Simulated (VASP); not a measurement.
# ScAlPt3 (Pm-3m) in VASP: single point with PBE

Aim: the single point of ScAlPt3 with PBE.

All numbers are computed with VASP 6.6.1; they aren't measurements. Logs are shortened: lines on timing, memory, paths and dates and some standing lists are left out, and cuts for length are marked.

### Step 1. The cell of the first run

Symmetry: Pm-3m, No. 221, cubic system. Conventional cell: a = 4.245 Å, b = 4.245 Å, c = 4.245 Å, α = 90.00°, β = 90.00°, γ = 90.00°. Sc (site symmetry m-3m) has 12 Pt at 3.00 Å and 8 Al at 3.68 Å within 4.0 Å. Al (site symmetry m-3m) has 6 Pt at 2.12 Å within 2.8 Å. Pt (site symmetry 4/mmm) has 2 Al at 2.12 Å within 2.8 Å.

### Step 2. Single point, PBE (B replaced by Al, lengths x 1.034, strained)

Contents of INCAR:

```
  PREC = Accurate
  ENCUT = 500
  EDIFF = 1E-6
  ISMEAR = 0
  SIGMA = 0.1
  LREAL = F
  LASPH = T
  NELM = 120
  ALGO = Normal
  ISIF = 2
  LWAVE = F
  LCHARG = T
  GGA = PE
  LELF = T
  LVHAR = T
  NBANDS = 30
  GGA_COMPAT = F
```

Contents of KPOINTS:

```
regular mesh
0
Gamma
  4 4 4
```

Contents of POSCAR:

```
ScAlPt3
1.0
    4.2445209111      0.0000000000      0.0000000000
    0.0000000000      4.2445209111      0.0000000000
    0.0000000000      0.0000000000      4.2445209111
Sc Al Pt
1 1 3
Direct
    0.0000000000      0.0000000000      0.0000000000
    0.5000000000      0.5000000000      0.5000000000
    0.0000000000      0.5000000000      0.5000000000
    0.5000000000      0.5000000000      0.0000000000
    0.5000000000      0.0000000000      0.5000000000
```

Potentials or basis: VASP PAW PBE potentials, release 64 (Sc_sv, Al, Pt).

Command:

```
$ cat potpaw_PBE.64/Sc_sv/POTCAR potpaw_PBE.64/Al/POTCAR potpaw_PBE.64/Pt/POTCAR > POTCAR
$ mpirun -np 1 vasp_std > vasp.out
```

OUTCAR:

```text
PREC = Accurate
   ENCUT = 500
   EDIFF = 1E-6
   ISMEAR = 0
   LREAL = F
   LASPH = T
   NELM = 120
   ISIF = 2
   GGA = PE

 ion  position               nearest neighbor table
   1  0.000  0.000  0.000-   3 3.00   4 3.00   5 3.00   3 3.00   5 3.00   3 3.00   4 3.00   3 3.00
                             4 3.00   5 3.00   5 3.00   4 3.00
   2  0.500  0.500  0.500-   3 2.12   4 2.12   5 2.12   4 2.12   5 2.12   3 2.12
   3  0.000  0.500  0.500-   2 2.12   2 2.12   4 3.00   5 3.00   1 3.00   4 3.00   1 3.00   5 3.00
                             1 3.00   1 3.00   4 3.00   5 3.00   4 3.00   5 3.00
   4  0.500  0.500  0.000-   2 2.12   2 2.12   3 3.00   5 3.00   1 3.00   3 3.00   5 3.00   1 3.00
                             5 3.00   5 3.00   1 3.00   3 3.00   3 3.00   1 3.00
   5  0.500  0.000  0.500-   2 2.12   2 2.12   3 3.00   4 3.00   1 3.00   4 3.00   1 3.00   3 3.00
                             4 3.00   4 3.00   1 3.00   3 3.00   1 3.00   3 3.00

  LATTYP: Found a simple cubic cell.
 ALAT       =     4.2445209111

  Lattice vectors:

 A1 = (   4.2445209111,   0.0000000000,   0.0000000000)
 A2 = (   0.0000000000,   4.2445209111,   0.0000000000)
 A3 = (   0.0000000000,   0.0000000000,   4.2445209111)

Analysis of symmetry for initial positions (statically):
=====================================================================
 Subroutine PRICEL returns:
 Original cell was already a primitive cell.

 Routine SETGRP: Setting up the symmetry group for a
 simple cubic supercell.

 Subroutine GETGRP returns: Found 48 space group operations
 (whereof 48 operations were pure point group operations)
 out of a pool of 48 trial point group operations.

The static configuration has the point symmetry O_h .

Analysis of symmetry for dynamics (positions and initial velocities):
=====================================================================
 Subroutine PRICEL returns:
 Original cell was already a primitive cell.

 Routine SETGRP: Setting up the symmetry group for a
 simple cubic supercell.

 Subroutine GETGRP returns: Found 48 space group operations
 (whereof 48 operations were pure point group operations)
 out of a pool of 48 trial point group operations.

The dynamic configuration has the point symmetry O_h .

 Subroutine INISYM returns: Found 48 space group operations
 (whereof 48 operations are pure point group operations),
 and found     1 'primitive' translations

----------------------------------------------------------------------------------------
[... 86 lines left out ...]
   EDIFFG = 0.1E-04   stopping-criterion for IOM
   NSW    =      0    number of steps for IOM
   IBRION =     -1    ionic relax: 0-MD 1-quasi-New 2-CG
   NFREE  =      0    steps in history (QN), initial steepest desc. (CG)
   ISIF   =      2    stress and relaxation
   ISYM   =      2    0-nonsym 1-usesym 2-fastsym
   POTIM  = 0.5000    time-step for ionic-motion
   TEBEG  =    0.0;   TEEND  =   0.0 temperature during run
   PSTRESS=    0.0 pullay stress
   NELECT =      44.0000    total number of electrons
   NUPDOWN=      -1.0000    fix difference up-down
   EMIN   =  10.00;   EMAX   =-10.00  energy-range for DOS
   EFERMI =   0.00;   METHOD = LEGACY
   ISMEAR =     0;   SIGMA  =   0.10  broadening in eV -4-tet -1-fermi 0-gaus
   EFERMI_NEDOS =   21; number of points for ismear=-14 and -15
   IALGO  =     38    algorithm
   IMIX   =      4    mixing-type and parameters
     AMIX     =   0.40;   BMIX     =  1.00
     AMIX_MAG =   1.60;   BMIX_MAG =  1.00
  volume/ion in A,a.u.               =      15.29       103.21
  Fermi-wavevector in a.u.,A,eV,Ry     =   1.361644  2.573135 25.226229  1.854076
  Thomas-Fermi vector in A             =   2.488203
   LORBIT       =      0    0 simple, 1 ext, 2 COOP (PROOUT), +10 PAW based schemes
   GGA     = PE    functional components
   LHFCALC =     F    Hartree Fock is set to
   AEXX    =    0.0000 exact exchange contribution
   IVDW    =     0    specifies the selected vdW correction
   LEPSILON=     F    determine dielectric tensor
   LRPA    =     F    only Hartree local field effects (RPA)
 non-spin polarized calculation
 Gauss-broadening in eV      SIGMA  =   0.10
  energy-cutoff  :      500.00
  volume of cell :       76.47
 maximum number of plane-waves:      1956
 NGX is ok and might be reduce to    32

 number of electron      44.0000014 magnetization

 Free energy of the ion-electron system (eV)
  ---------------------------------------------------
  ext. energy  EPLUGINS =         0.00000000
  ---------------------------------------------------
  free energy    TOTEN  =       -27.51352057 eV

  energy without entropy =      -27.49719195  energy(sigma->0) =      -27.50535626

 E-fermi :  10.0950     XC(G=0): -12.3701

 val. band max:       10.0056133634   @ k =   0.2500   0.2500   0.2500
 cond. band min:      10.1340854271   @ k =   0.5000   0.2500   0.2500
 fundamental gap:      0.1284720636
 Fermi energy:        10.0950341927

 k-point     1 :       0.0000    0.0000    0.0000
  band No.  band energies     occupation
      1     -40.5399      2.00000
      2     -19.1188      2.00000
      3     -19.1188      2.00000
      4     -19.1188      2.00000
      5      -1.4368      2.00000
      6       3.0165      2.00000
[... 319 lines left out ...]
     29      13.9279      0.00000
     30      13.9279      0.00000

------------------------ aborting loop because EDIFF is reached ----------------------------------------

  FORCE on cell =-STRESS in cart. coord.  units (eV):
  Direction    XX          YY          ZZ          XY          YZ          ZX
  --------------------------------------------------------------------------------------
  -------------------------------------------------------------------------------------
  Total       22.0339706     22.0339706     22.0339706      0.0000000     -0.0000000      0.0000000
  in kB      461.6547574    461.6547574    461.6547574      0.0000000     -0.0000000      0.0000000
  external PRESSURE =     461.6547574 kB  Pullay stress =       0.0000000 kB

 VOLUME and BASIS-vectors are now :
 -----------------------------------------------------------------------------
  energy-cutoff  :      500.00
  volume of cell :       76.47
      direct lattice vectors                 reciprocal lattice vectors
     4.244520911  0.000000000  0.000000000     0.235597850  0.000000000  0.000000000
     0.000000000  4.244520911  0.000000000     0.000000000  0.235597850  0.000000000
     0.000000000  0.000000000  4.244520911     0.000000000  0.000000000  0.235597850

 POSITION                                       TOTAL-FORCE (eV/Angst)
 -----------------------------------------------------------------------------------
      0.00000      0.00000      0.00000         0.000000      0.000000      0.000000
      2.12226      2.12226      2.12226         0.000000      0.000000      0.000000
      0.00000      2.12226      2.12226         0.000000      0.000000      0.000000
      2.12226      2.12226      0.00000         0.000000      0.000000      0.000000
      2.12226      0.00000      2.12226         0.000000      0.000000      0.000000
 -----------------------------------------------------------------------------------
    total drift:                                0.000000     -0.000000     -0.000000

  FREE ENERGIE OF THE ION-ELECTRON SYSTEM (eV)
  ---------------------------------------------------
  free  energy   TOTEN  =       -27.5135205694 eV

  energy  without entropy=      -27.4971919531  energy(sigma->0) =      -27.50535626
```

OSZICAR:

```text
N       E                     dE             d eps       ncg     rms          rms(c)
DAV:   1     0.404953463154E+03    0.40495E+03   -0.19887E+04   600   0.145E+03
DAV:   2     0.109047236305E+02   -0.39405E+03   -0.37755E+03   600   0.407E+02
DAV:   3    -0.291879106747E+02   -0.40093E+02   -0.37104E+02   884   0.110E+02
DAV:   4    -0.308276049999E+02   -0.16397E+01   -0.16179E+01   898   0.264E+01
DAV:   5    -0.308384710052E+02   -0.10866E-01   -0.10862E-01   736   0.183E+00    0.216E+01
DAV:   6    -0.278669762446E+02    0.29715E+01   -0.43452E+00   850   0.196E+01    0.961E+00
DAV:   7    -0.275480522592E+02    0.31892E+00   -0.11087E+00   884   0.786E+00    0.237E+00
DAV:   8    -0.275216720720E+02    0.26380E-01   -0.90873E-02   834   0.335E+00    0.119E+00
DAV:   9    -0.275285605463E+02   -0.68885E-02   -0.66053E-02   830   0.314E+00    0.723E-01
DAV:  10    -0.275149278376E+02    0.13633E-01   -0.14915E-02   834   0.156E+00    0.327E-01
DAV:  11    -0.275135450528E+02    0.13828E-02   -0.28696E-03   894   0.555E-01    0.448E-02
DAV:  12    -0.275135281585E+02    0.16894E-04   -0.13186E-04   896   0.828E-02    0.265E-02
DAV:  13    -0.275135207405E+02    0.74180E-05   -0.32021E-05   816   0.724E-02    0.867E-03
DAV:  14    -0.275135205694E+02    0.17108E-06   -0.26447E-06   704   0.200E-02
   1 F= -.27513521E+02 E0= -.27505356E+02  d E =-.163286E-01
```

Wall time 24 s (1 thread of Intel Xeon (Emerald Rapids), shared host); peak memory 0.18 GiB.

Results:

- Free energy: -27.5135 eV
- Pressure: 46.2 GPa
- Band gap on the k mesh: zero (bands 22 and 23 overlap by 1.50 eV)

Caveat: the k points lie up to 0.37 Å⁻¹ apart, too coarse for converged energies and pressures of a metal; the cell differs from its parent crystal (B replaced by Al, lengths x 1.034, strained); spin-orbit coupling is left out, which moves the levels of the heavy elements.

The gap in the log of VASP goes by the Fermi energy; the results here count the filled bands.